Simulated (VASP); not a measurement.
# ZrWS3 (Cmmm) in VASP: notebook

Runs on ZrWS3. Level: PBE. Tasks: relaxation of cell and atoms, single point.

Program: VASP 6.6.1. These are calculated values, not measurements. Logs are shortened: lines on timing, memory, paths and dates and some standing lists are left out, and cuts for length are marked.

## 1. The cell of the first run

The structure is orthorhombic, space group Cmmm (No. 65). Conventional cell: a = 6.786 Å, b = 7.561 Å, c = 4.266 Å, α = 90.00°, β = 90.00°, γ = 90.00°. Within 2.8 Å of Zr (site symmetry mmm) lie 2 S at 2.13 Å. W (site symmetry mmm) has 2 S at 1.77 Å within 2.3 Å. S (site symmetry m2m) has 1 W at 1.77 Å and 1 S at 2.01 Å within 2.3 Å. S (site symmetry mmm) has 2 S at 2.01 Å and 2 Zr at 2.13 Å within 2.7 Å.

The cell was generated, and may not be a known phase.

## 2. Relaxation of cell and atoms, PBE

INCAR

```
SYSTEM = ZrWS3
ALGO = Normal ; EDIFF = 1E-6
EDIFFG = -0.04 ; ENCUT = 600
GGA = PE ; IBRION = 2
ISIF = 3 ; ISMEAR = 0
LASPH = .True. ; LCHARG = .False.
LREAL = .False. ; LWAVE = .False.
NELM = 100 ; NSW = 90
PREC = Accurate ; SIGMA = 0.1
```

KPOINTS

```
k-points
0
Gamma
  4 4 4
  0 0 0
```

POSCAR

```
ZrWS3
1.0
    3.3931678800     -3.7806707000      0.0000000000
    3.3931678800      3.7806707000      0.0000000000
    0.0000000000      0.0000000000      4.2664678200
Zr W S
1 1 3
Direct
    0.0000000000      0.0000000000      0.5000000000
    0.5000000000      0.5000000000      0.0000000000
    0.2660575000      0.7339425000      0.0000000000
    0.7339425000      0.2660575000      0.0000000000
    0.0000000000      0.0000000000      0.0000000000
```

Potentials or basis: VASP PAW PBE potentials, release 64 (Zr_sv, W_sv, S).

Started as:

```console
> cat potpaw_PBE.64/Zr_sv/POTCAR potpaw_PBE.64/W_sv/POTCAR potpaw_PBE.64/S/POTCAR > POTCAR
> mpirun -np 1 vasp_std > vasp.out
```

OUTCAR:

```text
SYSTEM = ZrWS3
   EDIFF = 1E-6
   EDIFFG = -0.04
   ENCUT = 600
   GGA = PE
   IBRION = 2
   ISIF = 3
   ISMEAR = 0
   LASPH = .True.
   LREAL = .False.
   NELM = 100
   NSW = 90
   PREC = Accurate

 ion  position               nearest neighbor table
   1  0.000  0.000  0.500-   5 2.13   5 2.13   3 2.93   3 2.93   4 2.93   4 2.93
   2  0.500  0.500  0.000-   3 1.77   4 1.77
   3  0.266  0.734  0.000-   2 1.77   5 2.01   1 2.93   1 2.93
   4  0.734  0.266  0.000-   2 1.77   5 2.01   1 2.93   1 2.93
   5  0.000  0.000  0.000-   3 2.01   4 2.01   1 2.13   1 2.13

  LATTYP: Found a base centered orthorhombic cell.
 ALAT       =     6.7863357600
 B/A-ratio  =     1.1142008983
 C/A-ratio  =     0.6286850476

  Lattice vectors:

 A1 = (   3.3931678800,  -3.7806707000,   0.0000000000)
 A2 = (   3.3931678800,   3.7806707000,   0.0000000000)
 A3 = (   0.0000000000,   0.0000000000,   4.2664678200)

Analysis of symmetry for initial positions (statically):
=====================================================================
 Subroutine PRICEL returns:
 Original cell was already a primitive cell.

 Routine SETGRP: Setting up the symmetry group for a
 base centered orthorhombic supercell.

 Subroutine GETGRP returns: Found  8 space group operations
 (whereof  8 operations were pure point group operations)
 out of a pool of  8 trial point group operations.

The static configuration has the point symmetry D_2h.

Analysis of symmetry for dynamics (positions and initial velocities):
=====================================================================
 Subroutine PRICEL returns:
 Original cell was already a primitive cell.

 Routine SETGRP: Setting up the symmetry group for a
 base centered orthorhombic supercell.

 Subroutine GETGRP returns: Found  8 space group operations
 (whereof  8 operations were pure point group operations)
 out of a pool of  8 trial point group operations.

The dynamic configuration has the point symmetry D_2h.

 Subroutine INISYM returns: Found  8 space group operations
 (whereof  8 operations are pure point group operations),
 and found     1 'primitive' translations

----------------------------------------------------------------------------------------

                                     Primitive cell

  volume of cell :     109.4643

  direct lattice vectors                    reciprocal lattice vectors
     3.393167880 -3.780670700  0.000000000     0.147354925 -0.132251666  0.000000000
     3.393167880  3.780670700  0.000000000     0.147354925  0.132251666  0.000000000
     0.000000000  0.000000000  4.266467820     0.000000000  0.000000000  0.234385923

  length of vectors
     5.080064882  5.080064882  4.266467820     0.197999943  0.197999943  0.234385923

  position of ions in fractional coordinates (direct lattice)
     0.000000000  0.000000000  0.500000000
     0.500000000  0.500000000  0.000000000
     0.266057500  0.733942500  0.000000000
     0.733942500  0.266057500  0.000000000
     0.000000000  0.000000000  0.000000000

  ion indices of the primitive-cell ions
   primitive index   ion index
                 1           1
                 2           2
                 3           3
                 4           4
                 5           5

----------------------------------------------------------------------------------------

 KPOINTS: k-points

Automatic generation of k-mesh.
 Grid dimensions read from file:
 generate k-points for:    4    4    4

 Generating k-lattice:

  Cartesian coordinates                     Fractional coordinates (reciprocal lattice)
     0.036838731 -0.033062917  0.000000000     0.250000000  0.000000000  0.000000000
     0.036838731  0.033062917  0.000000000     0.000000000  0.250000000  0.000000000
     0.000000000  0.000000000  0.058596481     0.000000000  0.000000000  0.250000000

  Length of vectors
     0.049499986  0.049499986  0.058596481

  Shift w.r.t. Gamma in fractional coordinates (k-lattice)
     0.000000000  0.000000000  0.000000000

 Subroutine IBZKPT returns following result:
 ===========================================

 Found     21 irreducible k-points:

 Following reciprocal coordinates:
            Coordinates               Weight
  0.000000  0.000000  0.000000      1.000000
  0.250000  0.000000  0.000000      4.000000
  0.500000  0.000000  0.000000      2.000000
  0.250000  0.250000  0.000000      2.000000
  0.500000  0.250000  0.000000      4.000000
 -0.250000  0.250000  0.000000      2.000000
[... 13 lines left out ...]
 -0.250000  0.250000  0.500000      2.000000
  0.500000  0.500000  0.500000      1.000000
   k-points           NKPTS =     21   k-points in BZ     NKDIM =     21   number of bands    NBANDS=     26
   number of dos      NEDOS =    301   number of ions     NIONS =      5
   total plane-waves  NPLWV =  63504
   dimension x,y,z NGX =    42 NGY =   42 NGZ =   36
   dimension x,y,z NGXF=    84 NGYF=   84 NGZF=   72
   ions per type =               1   1   3
[... 32 lines left out ...]
     AMIX_MAG =   1.60;   BMIX_MAG =  1.00
  volume/ion in A,a.u.               =      21.89       147.74
  Fermi-wavevector in a.u.,A,eV,Ry     =   1.208189  2.283146 19.860701  1.459720
  Thomas-Fermi vector in A             =   2.343804
   LORBIT       =      0    0 simple, 1 ext, 2 COOP (PROOUT), +10 PAW based schemes
   GGA     = PE    functional components
   LHFCALC =     F    Hartree Fock is set to
   AEXX    =    0.0000 exact exchange contribution
   IVDW    =     0    specifies the selected vdW correction
   LEPSILON=     F    determine dielectric tensor
   LRPA    =     F    only Hartree local field effects (RPA)
 conjugate gradient relaxation of ions
 non-spin polarized calculation
 Gauss-broadening in eV      SIGMA  =   0.10
  energy-cutoff  :      600.00
  volume of cell :      109.46
 maximum number of plane-waves:      3673
 NGX is ok and might be reduce to    42

--------------------------------------- Ionic step        1  -------------------------------------------

 number of electron      43.9999997 magnetization

 Free energy of the ion-electron system (eV)
  ---------------------------------------------------
  ext. energy  EPLUGINS =         0.00000000
  ---------------------------------------------------
  free energy    TOTEN  =       -18.31987526 eV

  energy without entropy =      -18.29294750  energy(sigma->0) =      -18.30641138

------------------------ aborting loop because EDIFF is reached ----------------------------------------

  FORCE on cell =-STRESS in cart. coord.  units (eV):
  Direction    XX          YY          ZZ          XY          YZ          ZX
  --------------------------------------------------------------------------------------
  -------------------------------------------------------------------------------------
  Total       -4.7320900     96.3175904     23.1846665     -0.0000000      0.0000000      0.0000000
  in kB      -69.2613437   1409.7546082    339.3428993     -0.0000000      0.0000000      0.0000000
  external PRESSURE =     559.9453879 kB  Pullay stress =       0.0000000 kB
[... 98 lines left out ...]
  FREE ENERGIE OF THE ION-ELECTRON SYSTEM (eV)
  ---------------------------------------------------
  free  energy   TOTEN  =       -21.7676378119 eV

  energy  without entropy=      -21.6869650533  energy(sigma->0) =      -21.72730143

 E-fermi :  12.2664     XC(G=0): -11.8657

 val. band max:       12.1722270669   @ k =   0.5000   0.5000   0.0000
 cond. band min:      12.2703983276   @ k =   0.5000   0.5000   0.5000
 fundamental gap:      0.0981712607
 Fermi energy:        12.2664082526

 k-point     1 :       0.0000    0.0000    0.0000
  band No.  band energies     occupation
      1     -63.8989      2.00000
      2     -36.6220      2.00000
      3     -34.8873      2.00000
      4     -26.7392      2.00000
      5     -26.7019      2.00000
      6     -14.9947      2.00000
[... 598 lines left out ...]
     25      15.5679      0.00000
     26      16.2605      0.00000

 E-fermi :   7.1557     XC(G=0): -10.2144

 val. band max:        7.1507839678   @ k =   0.0000   0.0000   0.2500
 cond. band min:       7.1602408279   @ k =   0.0000   0.0000   0.5000
 fundamental gap:      0.0094568601
 Fermi energy:         7.1556679198

 k-point     1 :       0.0000    0.0000    0.0000
  band No.  band energies     occupation
      1     -66.3150      2.00000
      2     -42.2474      2.00000
      3     -31.2423      2.00000
      4     -30.7246      2.00000
      5     -30.4286      2.00000
      6     -20.5433      2.00000
[... 598 lines left out ...]
     25       9.9756      0.00000
     26      11.6344      0.00000

 E-fermi :   4.9066     XC(G=0):  -9.1545

 val. band max:        4.9016411166   @ k =   0.5000   0.5000   0.5000
 cond. band min:       4.9078482134   @ k =   0.5000   0.0000   0.5000
 fundamental gap:      0.0062070969
 Fermi energy:         4.9065621400

 k-point     1 :       0.0000    0.0000    0.0000
  band No.  band energies     occupation
      1     -69.3727      2.00000
      2     -45.2794      2.00000
      3     -33.7682      2.00000
      4     -33.6713      2.00000
      5     -33.3957      2.00000
      6     -23.6118      2.00000
[... 598 lines left out ...]
     25       5.5732      0.00000
     26       5.5767      0.00000

[... ionic steps 4 to 41 ...]

--------------------------------------- Ionic step       42  -------------------------------------------

 number of electron      44.0000001 magnetization

------------------------ aborting loop because EDIFF is reached ----------------------------------------
[... 73 lines left out ...]
--------------------------------------- Ionic step       44  -------------------------------------------

 number of electron      44.0000003 magnetization

 Free energy of the ion-electron system (eV)
  ---------------------------------------------------
  ext. energy  EPLUGINS =         0.00000000
  ---------------------------------------------------
  free energy    TOTEN  =       -32.34613733 eV

  energy without entropy =      -32.31785778  energy(sigma->0) =      -32.33199756

 E-fermi :   5.1662     XC(G=0):  -9.3055

 val. band max:        5.1471965768   @ k =   0.5000   0.0000   0.0000
 cond. band min:       5.1787125245   @ k =   0.5000   0.2500   0.0000
 fundamental gap:      0.0315159477
 Fermi energy:         5.1662352259

 k-point     1 :       0.0000    0.0000    0.0000
  band No.  band energies     occupation
      1     -69.0770      2.00000
      2     -45.0028      2.00000
      3     -33.4526      2.00000
      4     -33.3775      2.00000
      5     -33.1197      2.00000
      6     -23.3250      2.00000
[... 630 lines left out ...]
  FREE ENERGIE OF THE ION-ELECTRON SYSTEM (eV)
  ---------------------------------------------------
  free  energy   TOTEN  =       -32.3461373317 eV

  energy  without entropy=      -32.3178577814  energy(sigma->0) =      -32.33199756

 reached required accuracy - stopping structural energy minimisation
```

Run time: 22 min. Hardware: 1 thread of Intel Xeon 6975P-C (Granite Rapids), shared host; peak memory 0.31 GiB.

Results:

```
Free energy                           : -32.3461 eV
Relaxed volume                        : 24.79 Å³/atom
Relaxed cell                          : a = 5.975 Å, b = 5.975 Å, c = 4.741 Å, α = 90.00°, β = 90.00°, γ = 132.92°
Space group after relaxing (to 0.1 Å) : Cmmm (No. 65)
Pressure after relaxing               : 0.0 GPa
Largest force after relaxing          : 0.035 eV/Å
Band gap on the k mesh                : zero (bands 22 and 23 overlap by 0.43 eV)
```

Forces in eV/Å, atoms in the order of the input:
```
Zr   0.000  0.000  0.000
W    0.000  0.000  0.000
S    0.000  0.035  0.000
S    0.000 -0.035  0.000
S    0.000  0.000  0.000
```

Final structure:
```xyz
5
Lattice="2.3865 -5.4777 0.0000 2.3865 5.4777 0.0000 0.0000 0.0000 4.7405" Properties=species:S:1:pos:R:3 pbc="T T T"
Zr    0.0000    0.0000    2.3703
W     2.3865    0.0000    0.0000
S     2.3865    2.2960    0.0000
S     2.3865   -2.2960    0.0000
S     0.0000    0.0000    0.0000
```

Caveat: the k points lie up to 0.36 Å⁻¹ apart in the final cell; a cell axis changed by over 15 % at a fixed basis, so the end point is rough; spin-orbit coupling is left out, which moves the levels of the heavy elements.

## 3. Single point, PBE

This run uses another cell than the first one, of 24.41 Å³/atom.

INCAR

```
ALGO     = Normal         # electronic algorithm
EDIFF    = 1E-6           # SCF threshold, eV
ENCUT    = 520            # plane-wave cutoff, eV
GGA      = PE             # functional
ISIF     = 2              # what is computed and relaxed
ISMEAR   = 0              # smearing method
LASPH    = T              # aspherical terms in the spheres
LCHARG   = F              # write CHGCAR
LREAL    = F              # projectors in reciprocal space
LWAVE    = F              # write WAVECAR
NBANDS   = 30             # bands
NELM     = 60             # most SCF steps
PREC     = Accurate       # precision mode
SIGMA    = 0.1            # smearing width, eV
```

KPOINTS

```
k-points
0
Gamma
  8 8 8
```

POSCAR

```
ZrWS3
1.0
    2.3533753639     -5.4552448982      0.0000000000
    2.3533753639      5.4552448982      0.0000000000
    0.0000000000      0.0000000000      4.7533194705
Zr W S
1 1 3
Direct
    0.0000000000      0.0000000000      0.5000000000
    0.5000000000      0.5000000000      0.0000000000
    0.2874903155      0.7125096845      0.0000000000
    0.7125096845      0.2874903155      0.0000000000
    0.0000000000      0.0000000000      0.0000000000
```

Potentials or basis: VASP PAW PBE potentials, release 64 (Zr_sv, W_sv, S).

Started as:

```console
> cat potpaw_PBE.64/Zr_sv/POTCAR potpaw_PBE.64/W_sv/POTCAR potpaw_PBE.64/S/POTCAR > POTCAR
> mpirun -np 1 vasp_std > vasp.out
```

It took 3.6 min on 1 thread of Intel Xeon 6975P-C (Granite Rapids), shared host; peak memory 0.52 GiB.

Results (log left out):

```yaml
Free_energy: -32.3945 eV
Pressure: 0.0 GPa
Largest_force: 0.004 eV/Å
Band_gap_on_the_k_mesh: zero (bands 22 and 23 overlap by 0.61 eV)
```

Forces in eV/Å, atoms in the order of the input:
```
Zr   0.000  0.000  0.000
W    0.000  0.000  0.000
S    0.000  0.004  0.000
S    0.000 -0.004  0.000
S    0.000  0.000  0.000
```

Levels at points of the mesh, in eV from the Fermi level:
```csv
k point,band 20,band 21,band 22,band 23,band 24,band 25
"(0.00, 0.00, 0.00)",-2.43,-0.71,-0.57,-0.33,0.07,0.21
"(0.50, 0.00, 0.00)",-0.78,-0.62,-0.38,-0.02,0.28,0.84
"(0.50, 0.50, 0.00)",-2.49,-2.09,-0.99,0.13,0.13,0.78
"(0.00, 0.00, 0.50)",-1.12,-0.61,-0.35,0.01,0.56,1.06
"(0.50, 0.00, 0.50)",-0.73,-0.50,-0.10,-0.06,0.95,1.19
"(0.50, 0.50, 0.50)",-2.03,-1.30,-0.09,0.02,0.53,0.61
```

Caveat: spin-orbit coupling is left out, which moves the levels of the heavy elements.

## 4. Single point, PBE, collinear spin

Changes to INCAR since step 3:

```diff
@@ -6,8 +6,12 @@
 ISMEAR   = 0              # smearing method
+ISPIN    = 2              # spin polarisation
 LASPH    = T              # aspherical terms in the spheres
 LCHARG   = F              # write CHGCAR
+LMAXMIX  = 4              # l up to which the mixer works
+LORBIT   = 11             # projections on sites
 LREAL    = F              # projectors in reciprocal space
 LWAVE    = F              # write WAVECAR
-NBANDS   = 30             # bands
-NELM     = 60             # most SCF steps
+MAGMOM   = 0 0.06 0 0 0   # initial moments
+NBANDS   = 34             # bands
+NELM     = 150            # most SCF steps
 PREC     = Accurate       # precision mode
```

KPOINTS

```
k-points
0
Gamma
  4 4 4
```

POSCAR

```
ZrWS3
1.0
    3.3931678800     -3.7806707000      0.0000000000
    3.3931678800      3.7806707000      0.0000000000
    0.0000000000      0.0000000000      4.2664678200
Zr W S
1 1 3
Direct
    0.0000000000      0.0000000000      0.5000000000
    0.5000000000      0.5000000000      0.0000000000
    0.2660575000      0.7339425000      0.0000000000
    0.7339425000      0.2660575000      0.0000000000
    0.0000000000      0.0000000000      0.0000000000
```

Started as:

```console
> cat potpaw_PBE.64/Zr_sv/POTCAR potpaw_PBE.64/W_sv/POTCAR potpaw_PBE.64/S/POTCAR > POTCAR
> mpirun -np 1 vasp_std > vasp.out
```

Wall time 58 s (1 thread of Intel Xeon 6975P-C (Granite Rapids), shared host); peak memory 0.33 GiB.

Results (log left out):

- Free energy: -18.3173 eV
- Pressure: 56.0 GPa
- Largest force: 18.982 eV/Å
- Band gap on the k mesh: zero (filled and empty bands overlap)
- Net moment: 0.01 μB per cell
- Valence electrons inside the program's atomic spheres: Zr 10.14; W 13.25; S 3.92, 3.87 (each value once)

Forces in eV/Å, atoms in the order of the input:
```
Zr    0.000   0.000   0.000
W     0.000   0.000   0.000
S     0.000  18.982   0.000
S     0.000 -18.982   0.000
S     0.000   0.000   0.000
```

Stress tensor (GPa, compression positive):
```
 -6.96   0.00   0.00
  0.00 140.94   0.00
  0.00   0.00  33.90
```

Levels at points of the mesh, in eV from the Fermi level:
Spin up:
| k point | band 19 | band 20 | band 21 | band 22 | band 23 | band 24 | band 25 | band 26 |
| --- | --- | --- | --- | --- | --- | --- | --- | --- |
| (0.00, 0.00, 0.00) | -2.02 | -1.82 | -1.07 | -0.82 | -0.74 | -0.15 | 0.72 | 1.44 |
| (0.50, 0.00, 0.00) | -2.18 | -0.95 | -0.62 | -0.02 | 0.19 | 0.35 | 0.81 | 0.92 |
| (0.50, 0.50, 0.00) | -1.87 | -1.68 | -1.26 | -1.24 | -0.51 | -0.18 | 0.92 | 1.61 |
| (0.00, 0.00, 0.50) | -2.01 | -1.47 | -0.47 | -0.03 | 0.29 | 0.35 | 0.78 | 1.07 |
| (0.50, 0.00, 0.50) | -1.35 | -0.77 | -0.10 | 0.32 | 0.69 | 0.83 | 1.67 | 1.82 |
| (0.50, 0.50, 0.50) | -2.51 | -1.19 | -0.35 | 0.26 | 0.31 | 0.78 | 0.98 | 1.16 |
Spin down:
| k point | band 18 | band 19 | band 20 | band 21 | band 22 | band 23 | band 24 | band 25 | band 26 | band 27 |
| --- | --- | --- | --- | --- | --- | --- | --- | --- | --- | --- |
| (0.00, 0.00, 0.00) | -2.93 | -2.02 | -1.82 | -1.07 | -0.82 | -0.74 | -0.15 | 0.72 | 1.44 | 1.85 |
| (0.50, 0.00, 0.00) | -2.77 | -2.18 | -0.95 | -0.62 | -0.02 | 0.20 | 0.35 | 0.81 | 0.92 | 1.50 |
| (0.50, 0.50, 0.00) | -2.38 | -1.87 | -1.68 | -1.26 | -1.24 | -0.51 | -0.18 | 0.92 | 1.61 | 2.67 |
| (0.00, 0.00, 0.50) | -4.36 | -2.01 | -1.47 | -0.47 | -0.03 | 0.29 | 0.36 | 0.79 | 1.07 | 2.26 |
| (0.50, 0.00, 0.50) | -4.19 | -1.35 | -0.77 | -0.10 | 0.32 | 0.70 | 0.83 | 1.67 | 1.82 | 2.02 |
| (0.50, 0.50, 0.50) | -4.13 | -2.51 | -1.18 | -0.35 | 0.26 | 0.31 | 0.78 | 0.98 | 1.16 | 2.15 |

Caveat: the k points lie up to 0.37 Å⁻¹ apart, too coarse for converged energies and pressures of a metal; atoms lie so close that the PAW spheres overlap strongly, which falsifies energies and pressures; spin-orbit coupling is left out, which moves the levels of the heavy elements; forces of over 1 eV/Å act on the atoms, so gaps and moduli don't describe the material at rest.

## 5. The runs side by side

```csv
task,spin,cell,k mesh,cutoff (eV),gap on the mesh (eV),pressure (GPa),largest force (eV/Å)
relaxation of cell and atoms,off,"relaxed from a = 5.080, b = 5.080, c = 4.266 Å, angles 90.0, 90.0, 96.2°, 5 atoms, atomic positions A",4 × 4 × 4,600,none,0.0,0.04
single point,off,"a = 5.941, b = 5.941, c = 4.753 Å, angles 90.0, 90.0, 133.3°, 5 atoms, atomic positions B",8 × 8 × 8,520,none,0.0,-
single point,collinear,"a = 5.080, b = 5.080, c = 4.266 Å, angles 90.0, 90.0, 96.2°, 5 atoms, atomic positions A",4 × 4 × 4,520,none,56.0,18.98
```

Alike in all rows: level PBE; potentials or basis VASP PAW PBE potentials, release 64 (Zr_sv, W_sv, S); smearing gaussian 0.1 eV.

Caveats: some runs use coarse meshes; spin-orbit coupling is left out, which moves the levels of the heavy elements; a cell axis changed by over 15 % at a fixed basis, so the end point is rough (at least some runs); atoms lie so close that the PAW spheres overlap strongly, which falsifies energies and pressures (at least some runs); forces of over 1 eV/Å act on the atoms, so gaps and moduli don't describe the material at rest (at least some runs).

Absolute energies hang on the potentials; compare differences alone.

The gap in the log of VASP goes by the Fermi energy; the results here count the filled bands.